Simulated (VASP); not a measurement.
# CuO (C2/c) in VASP: single point with PBE+U

Aim: the single point of CuO with PBE+U.

Everything below comes from runs of VASP 6.6.1. Logs are shortened: lines on timing, memory, paths and dates and some standing lists are left out, and cuts for length are marked.

**1. The cell of the first run**

It takes space group C2/c (No. 15, monoclinic). The conventional cell has a = 4.598 Å, b = 3.460 Å, c = 5.151 Å, α = 90.00°, β = 98.28°, γ = 90.00°. Within 2.6 Å of Cu (site symmetry -1) lie 4 O at 1.94 to 1.95 Å. Within 2.7 Å of O (site symmetry 2) lie 4 Cu at 1.94 to 1.95 Å and 2 O at 2.62 Å.

**2. Single point, PBE+U, collinear spin**

Contents of INCAR:

```
PREC = Accurate ; ENCUT = 600
EDIFF = 1E-6 ; ISMEAR = 0
SIGMA = 0.05 ; LREAL = F
LASPH = T ; NELM = 200
ALGO = Normal ; ISIF = 2
LWAVE = F ; LCHARG = T
ISPIN = 2 ; MAGMOM = 0.67 0.67 0 0
LORBIT = 11 ; LMAXMIX = 4
LDAU = T ; LDAUTYPE = 2
LDAUL = 2 -1 ; LDAUU = 4 0
LDAUJ = 0 0 ; LDAUPRINT = 1
GGA = PE ; LELF = T
LVHAR = T ; NBANDS = 29
GGA_COMPAT = F
```

Contents of KPOINTS:

```
Automatic mesh
0
Gamma
  8 8 4
```

Contents of POSCAR:

```
CuO
1.0
    2.2987438598     -1.7298529469      0.0212374203
    2.2987438598      1.7298529469      0.0212374203
   -0.7885130260      0.0000000000      5.0901662485
Cu O
2 2
Direct
    0.0000000000      0.5000000000      0.0000000000
    0.5000000000      0.0000000000      0.5000000000
    0.5673458501      0.4326541499      0.2500000000
    0.4326541499      0.5673458501      0.7500000000
```

Potentials or basis: VASP PAW PBE potentials, release 64 (Cu, O).

Command:

```console
cat potpaw_PBE.64/Cu/POTCAR potpaw_PBE.64/O/POTCAR > POTCAR
mpirun -np 1 vasp_std > vasp.out
```

OUTCAR:

```text
PREC = Accurate
   ENCUT = 600
   EDIFF = 1E-6
   ISMEAR = 0
   LREAL = F
   LASPH = T
   NELM = 200
   ISIF = 2
   ISPIN = 2
   LORBIT = 11
   GGA = PE

 ion  position               nearest neighbor table
   1  0.000  0.500  0.000-   3 1.94   4 1.94   4 1.95   3 1.95
   2  0.500  0.000  0.500-   4 1.94   3 1.94   4 1.95   3 1.95
   3  0.567  0.433  0.250-   2 1.94   1 1.94   2 1.95   1 1.95
   4  0.433  0.567  0.750-   1 1.94   2 1.94   2 1.95   1 1.95

  LATTYP: Found a base centered monoclinic cell.
 ALAT       =     4.5976839217
 B/A-ratio  =     0.7524888515
 C/A-ratio  =     1.1203201852
 COS(beta)  =    -0.1439472680

  Lattice vectors:

 A1 = (   2.2987438598,  -1.7298529469,   0.0212374203)
 A2 = (   2.2987438598,   1.7298529469,   0.0212374203)
 A3 = (  -0.7885130260,   0.0000000000,   5.0901662485)

Analysis of symmetry for initial positions (statically):
=====================================================================
 Subroutine PRICEL returns:
 Original cell was already a primitive cell.

 Routine SETGRP: Setting up the symmetry group for a
 base centered monoclinic supercell.

 Subroutine GETGRP returns: Found  4 space group operations
 (whereof  2 operations were pure point group operations)
 out of a pool of  4 trial point group operations.

The static configuration has the point symmetry S_2 .
 The point group associated with its full space group is C_2h.

Analysis of symmetry for dynamics (positions and initial velocities):
=====================================================================
 Subroutine PRICEL returns:
 Original cell was already a primitive cell.

 Routine SETGRP: Setting up the symmetry group for a
 base centered monoclinic supercell.

 Subroutine GETGRP returns: Found  4 space group operations
 (whereof  2 operations were pure point group operations)
 out of a pool of  4 trial point group operations.

The dynamic configuration has the point symmetry S_2 .
 The point group associated with its full space group is C_2h.

Analysis of structural, dynamic, and magnetic symmetry:
=====================================================================
 Subroutine PRICEL returns:
 Original cell was already a primitive cell.

 Routine SETGRP: Setting up the symmetry group for a
 base centered monoclinic supercell.

 Subroutine GETGRP returns: Found  4 space group operations
 (whereof  2 operations were pure point group operations)
 out of a pool of  4 trial point group operations.

The overall configuration has the point symmetry S_2 .
 The point group associated with its full space group is C_2h.

 Subroutine INISYM returns: Found  4 space group operations
 (whereof  2 operations are pure point group operations),
 and found     1 'primitive' translations

----------------------------------------------------------------------------------------

                                     Primitive cell

  volume of cell :      40.5399

  direct lattice vectors                    reciprocal lattice vectors
[... 142 lines left out ...]
 -0.0054 -0.0259  0.0014  1.0068 -0.0098
  0.0015  0.0079 -0.0015 -0.0098  0.9767

spin component  2

  0.9506 -0.0314  0.0124  0.0349 -0.0104
 -0.0314  0.7835  0.0082  0.2522 -0.0740
  0.0124  0.0082  0.9690 -0.0102  0.0014
  0.0349  0.2522 -0.0102  0.6176  0.1029
 -0.0104 -0.0740  0.0014  0.1029  0.9351

 occupancies and eigenvectors

  o =  0.4003  v =  0.0000  0.0000  0.0000  0.0000  0.0000 -0.0870 -0.5685  0.0247  0.7843 -0.2313      0.0000  0.0000  0.0000  0.0000  0.0000  0.0000  0.0000  0.0000  0.0000  0.0000
  o =  0.9474  v =  0.0000  0.0000  0.0000  0.0000  0.0000  0.8511  0.1604 -0.4494  0.1961 -0.0974      0.0000  0.0000  0.0000  0.0000  0.0000  0.0000  0.0000  0.0000  0.0000  0.0000
  o =  0.9566  v =  0.8613  0.1609 -0.4429  0.1732 -0.0785  0.0000  0.0000  0.0000  0.0000  0.0000      0.0000  0.0000  0.0000  0.0000  0.0000  0.0000  0.0000  0.0000  0.0000  0.0000
  o =  0.9654  v =  0.0000  0.0000  0.0000  0.0000  0.0000  0.1002 -0.0222  0.0946  0.2728  0.9519      0.0000  0.0000  0.0000  0.0000  0.0000  0.0000  0.0000  0.0000  0.0000  0.0000
  o =  0.9669  v =  0.0000  0.0000  0.0000  0.0000  0.0000 -0.1356  0.7913  0.2780  0.5083 -0.1406      0.0000  0.0000  0.0000  0.0000  0.0000  0.0000  0.0000  0.0000  0.0000  0.0000
  o =  0.9731  v = -0.0966  0.7548  0.2980  0.5723  0.0689  0.0000  0.0000  0.0000  0.0000  0.0000      0.0000  0.0000  0.0000  0.0000  0.0000  0.0000  0.0000  0.0000  0.0000  0.0000
  o =  0.9737  v =  0.1280 -0.2036  0.0611  0.1430  0.9581  0.0000  0.0000  0.0000  0.0000  0.0000      0.0000  0.0000  0.0000  0.0000  0.0000  0.0000  0.0000  0.0000  0.0000  0.0000
  o =  0.9759  v =  0.0000  0.0000  0.0000  0.0000  0.0000  0.4896 -0.1562  0.8433 -0.1166 -0.1056      0.0000  0.0000  0.0000  0.0000  0.0000  0.0000  0.0000  0.0000  0.0000  0.0000
  o =  0.9797  v =  0.4787 -0.1532  0.8432 -0.1406 -0.1293  0.0000  0.0000  0.0000  0.0000  0.0000      0.0000  0.0000  0.0000  0.0000  0.0000  0.0000  0.0000  0.0000  0.0000  0.0000
  o =  1.0297  v = -0.0578 -0.5827  0.0207  0.7761 -0.2333  0.0000  0.0000  0.0000  0.0000  0.0000      0.0000  0.0000  0.0000  0.0000  0.0000  0.0000  0.0000  0.0000  0.0000  0.0000

atom =   2  type =  1  l = 2

 onsite density matrix

spin component  1

  0.9625 -0.0009 -0.0089  0.0054 -0.0015
 -0.0009  0.9921  0.0004  0.0259 -0.0079
 -0.0089  0.0004  0.9746  0.0014 -0.0015
  0.0054  0.0259  0.0014  1.0068 -0.0098
 -0.0015 -0.0079 -0.0015 -0.0098  0.9767

spin component  2

  0.9506 -0.0314 -0.0124 -0.0349  0.0104
 -0.0314  0.7835 -0.0082 -0.2522  0.0740
 -0.0124 -0.0082  0.9690 -0.0102  0.0014
 -0.0349 -0.2522 -0.0102  0.6176  0.1029
  0.0104  0.0740  0.0014  0.1029  0.9351

 occupancies and eigenvectors

  o =  0.4003  v =  0.0000  0.0000  0.0000  0.0000  0.0000  0.0870  0.5685  0.0247  0.7843 -0.2313      0.0000  0.0000  0.0000  0.0000  0.0000  0.0000  0.0000  0.0000  0.0000  0.0000
  o =  0.9474  v =  0.0000  0.0000  0.0000  0.0000  0.0000 -0.8511 -0.1604 -0.4494  0.1961 -0.0974      0.0000  0.0000  0.0000  0.0000  0.0000  0.0000  0.0000  0.0000  0.0000  0.0000
  o =  0.9566  v =  0.8613  0.1609  0.4429 -0.1732  0.0785  0.0000  0.0000  0.0000  0.0000  0.0000      0.0000  0.0000  0.0000  0.0000  0.0000  0.0000  0.0000  0.0000  0.0000  0.0000
  o =  0.9654  v =  0.0000  0.0000  0.0000  0.0000  0.0000 -0.1002  0.0222  0.0946  0.2728  0.9519      0.0000  0.0000  0.0000  0.0000  0.0000  0.0000  0.0000  0.0000  0.0000  0.0000
  o =  0.9669  v =  0.0000  0.0000  0.0000  0.0000  0.0000  0.1356 -0.7913  0.2780  0.5083 -0.1406      0.0000  0.0000  0.0000  0.0000  0.0000  0.0000  0.0000  0.0000  0.0000  0.0000
  o =  0.9731  v =  0.0966 -0.7548  0.2980  0.5723  0.0689  0.0000  0.0000  0.0000  0.0000  0.0000      0.0000  0.0000  0.0000  0.0000  0.0000  0.0000  0.0000  0.0000  0.0000  0.0000
  o =  0.9737  v = -0.1280  0.2036  0.0611  0.1430  0.9581  0.0000  0.0000  0.0000  0.0000  0.0000      0.0000  0.0000  0.0000  0.0000  0.0000  0.0000  0.0000  0.0000  0.0000  0.0000
  o =  0.9759  v =  0.0000  0.0000  0.0000  0.0000  0.0000 -0.4896  0.1562  0.8433 -0.1166 -0.1056      0.0000  0.0000  0.0000  0.0000  0.0000  0.0000  0.0000  0.0000  0.0000  0.0000
  o =  0.9797  v =  0.4787 -0.1532 -0.8432  0.1406  0.1293  0.0000  0.0000  0.0000  0.0000  0.0000      0.0000  0.0000  0.0000  0.0000  0.0000  0.0000  0.0000  0.0000  0.0000  0.0000
  o =  1.0297  v =  0.0578  0.5827  0.0207  0.7761 -0.2333  0.0000  0.0000  0.0000  0.0000  0.0000      0.0000  0.0000  0.0000  0.0000  0.0000  0.0000  0.0000  0.0000  0.0000  0.0000

 number of electron      33.9999996 magnetization       1.9906934

 Free energy of the ion-electron system (eV)
  ---------------------------------------------------
  ext. energy  EPLUGINS =         0.00000000
  ---------------------------------------------------
  free energy    TOTEN  =       -17.13030975 eV

  energy without entropy =      -17.12999576  energy(sigma->0) =      -17.13015275

 E-fermi :   5.5068     XC(G=0): -11.8478

 val. band max:        5.4536418358   @ k =   0.5000   0.3750   0.0000
 cond. band min:       5.5221564773   @ k =  -0.3750   0.3750   0.0000
 fundamental gap:      0.0685146416
 Fermi energy:         5.5068497087

 spin component 1

 k-point     1 :       0.0000    0.0000    0.0000
  band No.  band energies     occupation
      1     -14.2589      1.00000
      2     -12.9027      1.00000
      3      -2.9470      1.00000
      4      -1.7308      1.00000
      5      -1.3427      1.00000
      6       0.3418      1.00000
[... 1529 lines left out ...]
     28      25.4825      0.00000
     29      27.0787      0.00000

 [... further k-points ...]

------------------------ aborting loop because EDIFF is reached ----------------------------------------

  FORCE on cell =-STRESS in cart. coord.  units (eV):
  Direction    XX          YY          ZZ          XY          YZ          ZX
  --------------------------------------------------------------------------------------
  -------------------------------------------------------------------------------------
  Total        1.6535751      1.7463065      1.5463257      0.0000000      0.0000000      0.1300348
  in kB       65.3509155     69.0157530     61.1123120      0.0000000      0.0000000      5.1391032
  external PRESSURE =      65.1596602 kB  Pullay stress =       0.0000000 kB

 VOLUME and BASIS-vectors are now :
 -----------------------------------------------------------------------------
  energy-cutoff  :      600.00
  volume of cell :       40.54
      direct lattice vectors                 reciprocal lattice vectors
     2.298743860 -1.729852947  0.021237420     0.217199250 -0.289041910  0.033646138
     2.298743860  1.729852947  0.021237420     0.217199250  0.289041910  0.033646138
    -0.788513026  0.000000000  5.090166249    -0.001812417  0.000000000  0.196176478

 POSITION                                       TOTAL-FORCE (eV/Angst)
 -----------------------------------------------------------------------------------
      1.14937      0.86493      0.01062        -0.000000      0.000000      0.000000
      0.75512     -0.86493      2.55570        -0.000000      0.000000      0.000000
      2.10162     -0.23300      1.29378        -0.000000     -0.003147     -0.000000
      1.70736      0.23300      3.83886         0.000000      0.003147      0.000000
 -----------------------------------------------------------------------------------
    total drift:                                0.000000     -0.000000     -0.000000

  FREE ENERGIE OF THE ION-ELECTRON SYSTEM (eV)
  ---------------------------------------------------
  free  energy   TOTEN  =       -17.1303097473 eV

  energy  without entropy=      -17.1299957605  energy(sigma->0) =      -17.13015275

 total charge

# of ion       s       p       d       tot
------------------------------------------
    1        0.386   0.402   9.147   9.935
    2        0.386   0.402   9.147   9.935
    3        1.554   3.449   0.000   5.003
    4        1.554   3.449   0.000   5.003
--------------------------------------------------
tot          3.879   7.701  18.295  29.875

 magnetization (x)

# of ion       s       p       d       tot
------------------------------------------
    1       -0.004   0.003   0.657   0.656
    2       -0.004   0.003   0.657   0.656
    3        0.020   0.279   0.000   0.299
    4        0.020   0.279   0.000   0.299
--------------------------------------------------
tot          0.033   0.564   1.314   1.911
```

Wall time 3.3 min (1 thread of Oxide Virtual Turin-like, shared host); peak memory 0.25 GiB.

Results:

```yaml
Free_energy: -17.1303 eV
Pressure: 6.5 GPa
Largest_force: 0.003 eV/Å
Band_gap_on_the_k_mesh: zero (filled and empty bands overlap)
Net_moment: 1.99 μB per cell
Site_moments: Cu +0.66; O +0.30 μB
Valence_electrons_inside_the_program's_atomic_spheres: Cu 9.94; O 5.00
```

Forces on the atoms (eV/Å):
```
Cu   0.000  0.000  0.000
Cu   0.000  0.000  0.000
O    0.000 -0.003  0.000
O    0.000  0.003  0.000
```

Stress tensor (GPa, compression positive):
```
6.54 0.00 0.51
0.00 6.90 0.00
0.51 0.00 6.11
```

Eigenvalues of the final occupation matrices:
```tsv
site	spin	trace	eigenvalues
site 1 d	1	4.91	0.96 0.97 0.97 0.98 1.03
site 1 d	2	4.26	0.40 0.95 0.97 0.97 0.98
site 2 d	1	4.91	0.96 0.97 0.97 0.98 1.03
site 2 d	2	4.26	0.40 0.95 0.97 0.97 0.98
```

Caveat: the cell stands under pressure; semilocal functionals underestimate gaps, and a narrow one can read as zero.

The gap in the log of VASP goes by the Fermi energy; the results here count the filled bands.